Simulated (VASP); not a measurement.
# P (R3m) in VASP: single point with PBEsol+D3(BJ)

Aim: the single point of P with PBEsol+D3(BJ).

Everything below comes from runs of VASP 6.6.1. Logs are shortened: lines on timing, memory, paths and dates and some standing lists are left out, and cuts for length are marked.

## (1) The cell of the first run

The structure is trigonal, space group R3m (No. 160). The conventional cell has a = 6.787 Å, b = 6.787 Å, c = 8.333 Å, α = 90.00°, β = 90.00°, γ = 120.00°. Within 2.9 Å of P (site symmetry 3m) lie 6 P at 2.22 to 2.62 Å. P (site symmetry m) has 6 P at 2.32 to 2.49 Å within 3.1 Å. Within 3.1 Å of P (site symmetry 3m) lie 6 P at 2.32 to 2.49 Å. P (site symmetry m) has 6 P at 2.22 to 2.62 Å within 2.9 Å.

## (2) Single point, PBEsol+D3(BJ) (atom 1 (P) moved -0.200 Å along Cartesian [0 0 1])

The input, INCAR:

```
ALGO = Normal ; EDIFF = 1E-6
ENCUT = 520 ; GGA = PS
ISIF = 2 ; ISMEAR = 0
IVDW = 12 ; LASPH = True
LCHARG = False ; LREAL = False
LWAVE = False ; NBANDS = 30
NELM = 100 ; PREC = Accurate
SIGMA = 0.15
```

The input, KPOINTS:

```
k-points
0
Gamma
  12 12 12
```

The input, POSCAR:

```
P
1.0
   -3.3933973681     -1.9591788840      2.7775152918
    3.3933973681     -1.9591788840      2.7775152918
    0.0000000000      3.9183577679      2.7775152918
P
8
Direct
    0.2172920999      0.2172920999      0.2172920999
    0.7412943680      0.7412943680      0.2412943680
    0.7412943680      0.2412943680      0.7412943680
    0.2412943680      0.7412943680      0.7412943680
    0.7587056320      0.7587056320      0.7587056320
    0.2587056320      0.2587056320      0.7587056320
    0.2587056320      0.7587056320      0.2587056320
    0.7587056320      0.2587056320      0.2587056320
```

Potentials or basis: VASP PAW PBE potentials, release 64 (P).

The run is started by

```console
cat potpaw_PBE.64/P/POTCAR > POTCAR
mpirun -np 1 vasp_std > vasp.out
```

OUTCAR:

```text
EDIFF = 1E-6
   ENCUT = 520
   GGA = PS
   ISIF = 2
   ISMEAR = 0
   IVDW = 12
   LASPH = True
   LREAL = False
   NELM = 100
   PREC = Accurate
 IVDW          = 12

 ion  position               nearest neighbor table
   1  0.217  0.217  0.217-   7 2.22   8 2.22   6 2.22   6 2.62   8 2.62   7 2.62
   2  0.741  0.741  0.241-   5 2.32   7 2.32   8 2.32   5 2.49   7 2.49   8 2.49
   3  0.741  0.241  0.741-   8 2.32   6 2.32   5 2.32   8 2.49   6 2.49   5 2.49
   4  0.241  0.741  0.741-   7 2.32   6 2.32   5 2.32   7 2.49   5 2.49   6 2.49
   5  0.759  0.759  0.759-   2 2.32   3 2.32   4 2.32   2 2.49   3 2.49   4 2.49
   6  0.259  0.259  0.759-   1 2.22   3 2.32   4 2.32   4 2.49   3 2.49   1 2.62
   7  0.259  0.759  0.259-   1 2.22   4 2.32   2 2.32   4 2.49   2 2.49   1 2.62
   8  0.759  0.259  0.259-   1 2.22   3 2.32   2 2.32   3 2.49   2 2.49   1 2.62

  LATTYP: Found a trigonal (rhomboedric) cell.
 ALAT       =     4.8029281479
 COS(alpha) =     0.0016398129

  Lattice vectors:

 A1 = (  -3.3933973681,  -1.9591788840,   2.7775152918)
 A2 = (   3.3933973681,  -1.9591788840,   2.7775152918)
 A3 = (   0.0000000000,   3.9183577679,   2.7775152918)

Analysis of symmetry for initial positions (statically):
=====================================================================
 Subroutine PRICEL returns:
 Original cell was already a primitive cell.

 Routine SETGRP: Setting up the symmetry group for a
 trigonal (rhombohedral) supercell.

 Subroutine GETGRP returns: Found  6 space group operations
 (whereof  6 operations were pure point group operations)
 out of a pool of 12 trial point group operations.

The static configuration has the point symmetry C_3v.

Analysis of symmetry for dynamics (positions and initial velocities):
=====================================================================
 Subroutine PRICEL returns:
 Original cell was already a primitive cell.

 Routine SETGRP: Setting up the symmetry group for a
 trigonal (rhombohedral) supercell.

 Subroutine GETGRP returns: Found  6 space group operations
 (whereof  6 operations were pure point group operations)
 out of a pool of 12 trial point group operations.

The dynamic configuration has the point symmetry C_3v.

 Subroutine INISYM returns: Found  6 space group operations
 (whereof  6 operations are pure point group operations),
 and found     1 'primitive' translations

----------------------------------------------------------------------------------------

                                     Primitive cell

  volume of cell :     110.7941

  direct lattice vectors                    reciprocal lattice vectors
    -3.393397368 -1.959178884  2.777515292    -0.147344960 -0.085069652  0.120011340
     3.393397368 -1.959178884  2.777515292     0.147344960 -0.085069652  0.120011340
     0.000000000  3.918357768  2.777515292     0.000000000  0.170139305  0.120011340

  length of vectors
     4.802928148  4.802928148  4.802928148     0.208206880  0.208206880  0.208206880

  position of ions in fractional coordinates (direct lattice)
     0.217292100  0.217292100  0.217292100
     0.741294368  0.741294368  0.241294368
     0.741294368  0.241294368  0.741294368
     0.241294368  0.741294368  0.741294368
     0.758705632  0.758705632  0.758705632
     0.258705632  0.258705632  0.758705632
     0.258705632  0.758705632  0.258705632
     0.758705632  0.258705632  0.258705632

  ion indices of the primitive-cell ions
   primitive index   ion index
                 1           1
                 2           2
                 3           3
                 4           4
                 5           5
                 6           6
                 7           7
                 8           8

----------------------------------------------------------------------------------------

 KPOINTS: k-points

Automatic generation of k-mesh.
 Grid dimensions read from file:
 generate k-points for:   12   12   12

 Generating k-lattice:

  Cartesian coordinates                     Fractional coordinates (reciprocal lattice)
    -0.012278747 -0.007089138  0.010000945     0.083333333  0.000000000  0.000000000
     0.012278747 -0.007089138  0.010000945     0.000000000  0.083333333  0.000000000
     0.000000000  0.014178275  0.010000945    -0.000000000 -0.000000000  0.083333333

  Length of vectors
     0.017350573  0.017350573  0.017350573

  Shift w.r.t. Gamma in fractional coordinates (k-lattice)
     0.000000000  0.000000000  0.000000000

 Subroutine IBZKPT returns following result:
 ===========================================

 Found    189 irreducible k-points:

 Following reciprocal coordinates:
            Coordinates               Weight
  0.000000  0.000000  0.000000      1.000000
  0.083333 -0.000000  0.000000      6.000000
  0.166667 -0.000000  0.000000      6.000000
  0.250000  0.000000  0.000000      6.000000
  0.333333 -0.000000  0.000000      6.000000
  0.416667 -0.000000  0.000000      6.000000
[... 16 lines left out ...]
  0.500000  0.166667  0.000000     12.000000
 -0.416667  0.166667 -0.000000     12.000000
 [... further k-points ...]
   k-points           NKPTS =    189   k-points in BZ     NKDIM =    189   number of bands    NBANDS=     30
   number of dos      NEDOS =    301   number of ions     NIONS =      8
   total plane-waves  NPLWV =  46656
   dimension x,y,z NGX =    36 NGY =   36 NGZ =   36
   dimension x,y,z NGXF=    72 NGYF=   72 NGZF=   72
   ions per type =               8
   NGX,Y,Z   is equivalent  to a cutoff of  12.46, 12.46, 12.46 a.u.
   NGXF,Y,Z  is equivalent  to a cutoff of  24.92, 24.92, 24.92 a.u.
 SYSTEM =  unknown system
   PREC   = accura    normal or accurate (medium, high low for compatibility)
   ISTART =      0    job   : 0-new  1-cont  2-samecut
   ICHARG =      2    charge: 1-file 2-atom 10-const
   ISPIN  =      1    spin polarized calculation?
   LNONCOLLINEAR =      F non collinear calculations
   LSORBIT =      F    spin-orbit coupling
   LASPH  =      T    aspherical Exc in radial PAW
   ENCUT  =  520.0 eV  38.22 Ry    6.18 a.u.   8.93  8.93  8.93*2*pi/ulx,y,z
   NELM   =    100;   NELMIN=  2; NELMDL= -5     # of ELM steps
   EDIFF  = 0.1E-05   stopping-criterion for ELM
   LREAL  =      F    real-space projection
   EDIFFG = 0.1E-04   stopping-criterion for IOM
   NSW    =      0    number of steps for IOM
   IBRION =     -1    ionic relax: 0-MD 1-quasi-New 2-CG
   NFREE  =      0    steps in history (QN), initial steepest desc. (CG)
   ISIF   =      2    stress and relaxation
   ISYM   =      2    0-nonsym 1-usesym 2-fastsym
   POTIM  = 0.5000    time-step for ionic-motion
   TEBEG  =    0.0;   TEEND  =   0.0 temperature during run
   PSTRESS=    0.0 pullay stress
   NELECT =      40.0000    total number of electrons
   NUPDOWN=      -1.0000    fix difference up-down
   EMIN   =  10.00;   EMAX   =-10.00  energy-range for DOS
   EFERMI =   0.00;   METHOD = LEGACY
   ISMEAR =     0;   SIGMA  =   0.15  broadening in eV -4-tet -1-fermi 0-gaus
   EFERMI_NEDOS =   21; number of points for ismear=-14 and -15
   IALGO  =     38    algorithm
   IMIX   =      4    mixing-type and parameters
     AMIX     =   0.40;   BMIX     =  1.00
     AMIX_MAG =   1.60;   BMIX_MAG =  1.00
  volume/ion in A,a.u.               =      13.85        93.46
  Fermi-wavevector in a.u.,A,eV,Ry     =   1.165707  2.202866 18.488580  1.358872
  Thomas-Fermi vector in A             =   2.302229
   LORBIT       =      0    0 simple, 1 ext, 2 COOP (PROOUT), +10 PAW based schemes
   GGA     = PS    functional components
   LHFCALC =     F    Hartree Fock is set to
   AEXX    =    0.0000 exact exchange contribution
   IVDW    =    12    specifies the selected vdW correction
   LEPSILON=     F    determine dielectric tensor
   LRPA    =     F    only Hartree local field effects (RPA)
 non-spin polarized calculation
 Gauss-broadening in eV      SIGMA  =   0.15
  energy-cutoff  :      520.00
  volume of cell :      110.79
 maximum number of plane-waves:      3016
   NGX = 17   NGY = 17   NGZ = 17

 number of electron      40.0000006 magnetization

 Free energy of the ion-electron system (eV)
  ---------------------------------------------------
  ext. energy  EPLUGINS =         0.00000000
  ---------------------------------------------------
  free energy    TOTEN  =       -46.06983987 eV

  energy without entropy =      -46.04933891  energy(sigma->0) =      -46.05958939

 E-fermi :  10.5738     XC(G=0): -11.5797

 val. band max:       10.5649323822   @ k =  -0.2500  -0.3333   0.1667
 cond. band min:      10.5741604811   @ k =  -0.1667   0.0833   0.0833
 fundamental gap:      0.0092280989
 Fermi energy:        10.5738169669

 k-point     1 :       0.0000    0.0000    0.0000
  band No.  band energies     occupation
      1      -6.7911      2.00000
      2      -2.2634      2.00000
      3      -2.2032      2.00000
      4      -2.2032      2.00000
      5       0.7813      2.00000
      6       0.9127      2.00000
[... 22 lines left out ...]
     29      16.7793      0.00000
     30      17.2776      0.00000

 k-point     2 :       0.0833   -0.0000    0.0000
  band No.  band energies     occupation
      1      -6.7503      2.00000
      2      -2.4836      2.00000
      3      -2.1804      2.00000
      4      -2.1634      2.00000
      5       0.8094      2.00000
      6       0.9211      2.00000
[... 22 lines left out ...]
     29      16.5941      0.00000
     30      17.3184      0.00000

 k-point     3 :       0.1667   -0.0000    0.0000
  band No.  band energies     occupation
      1      -6.6280      2.00000
      2      -3.0162      2.00000
      3      -2.0702      2.00000
      4      -2.0445      2.00000
      5       0.8143      2.00000
      6       0.9071      2.00000
[... 682 lines left out ...]
     29      15.9850      0.00000
     30      16.1710      0.00000

 k-point    24 :      -0.4167    0.1667   -0.0000
  band No.  band energies     occupation
      1      -5.6205      2.00000
      2      -4.6648      2.00000
      3      -2.1214      2.00000
      4      -1.1346      2.00000
      5      -0.9194      2.00000
      6       0.1957      2.00000
[... 22 lines left out ...]
     29      15.4818      0.00000
     30      16.1867      0.00000

 [... further k-points ...]

------------------------ aborting loop because EDIFF is reached ----------------------------------------

 Edisp (eV)   -3.27399

 E8    (eV) :    -1.9425

  FORCE on cell =-STRESS in cart. coord.  units (eV):
  Direction    XX          YY          ZZ          XY          YZ          ZX
  --------------------------------------------------------------------------------------
  -------------------------------------------------------------------------------------
  Total       1.25504     1.25504     1.31776     0.00000    -0.00000    -0.00000
  in kB      18.14893    18.14893    19.05588     0.00000    -0.00000    -0.00000
  external pressure =       18.45 kB  Pullay stress =        0.00 kB

 VOLUME and BASIS-vectors are now :
 -----------------------------------------------------------------------------
  energy-cutoff  :      520.00
  volume of cell :      110.79
      direct lattice vectors                 reciprocal lattice vectors
    -3.393397368 -1.959178884  2.777515292    -0.147344960 -0.085069652  0.120011340
     3.393397368 -1.959178884  2.777515292     0.147344960 -0.085069652  0.120011340
     0.000000000  3.918357768  2.777515292     0.000000000  0.170139305  0.120011340

 POSITION                                       TOTAL-FORCE (eV/Angst)
 -----------------------------------------------------------------------------------
      0.00000     -0.00000      1.81060         0.000000     -0.000000      1.323293
      0.00000     -1.95918      4.78811         0.000000      0.048840     -0.140349
     -1.69670      0.97959      4.78811         0.042297     -0.024420     -0.140349
      1.69670      0.97959      4.78811        -0.042297     -0.024420     -0.140349
      0.00000     -0.00000      6.32195         0.000000     -0.000000      0.037653
      0.00000      1.95918      3.54443         0.000000     -0.298187     -0.313299
      1.69670     -0.97959      3.54443        -0.258237      0.149093     -0.313299
     -1.69670     -0.97959      3.54443         0.258237      0.149093     -0.313299
 -----------------------------------------------------------------------------------
    total drift:                               -0.000000      0.000001     -0.000063

  FREE ENERGIE OF THE ION-ELECTRON SYSTEM (eV)
  ---------------------------------------------------
  free  energy   TOTEN  =       -49.3438297137 eV

  energy  without entropy=      -49.3233287514  energy(sigma->0) =      -49.33357923
```

It took 2.2 min on 1 thread of Intel Xeon 6975P-C (Granite Rapids), shared host; peak memory 0.49 GiB.

Results:

| Item | Value |
| --- | --- |
| Free energy | -49.3438 eV |
| Pressure | 1.8 GPa |
| Largest force | 1.323 eV/Å |
| Band gap on the k mesh | zero (bands 20 and 21 overlap by 1.89 eV) |
| Dispersion energy per atom | -0.409 eV |

Forces in eV/Å, atoms in the order of the input:
```
P    0.000  0.000  1.323
P    0.000  0.049 -0.140
P    0.042 -0.024 -0.140
P   -0.042 -0.024 -0.140
P    0.000  0.000  0.038
P    0.000 -0.298 -0.313
P   -0.258  0.149 -0.313
P    0.258  0.149 -0.313
```

Caveat: the cell differs from its parent crystal (atom 1 (P) moved -0.200 Å along Cartesian [0 0 1]); the PAW data sets were made with another functional, which shifts forces and pressure a little.
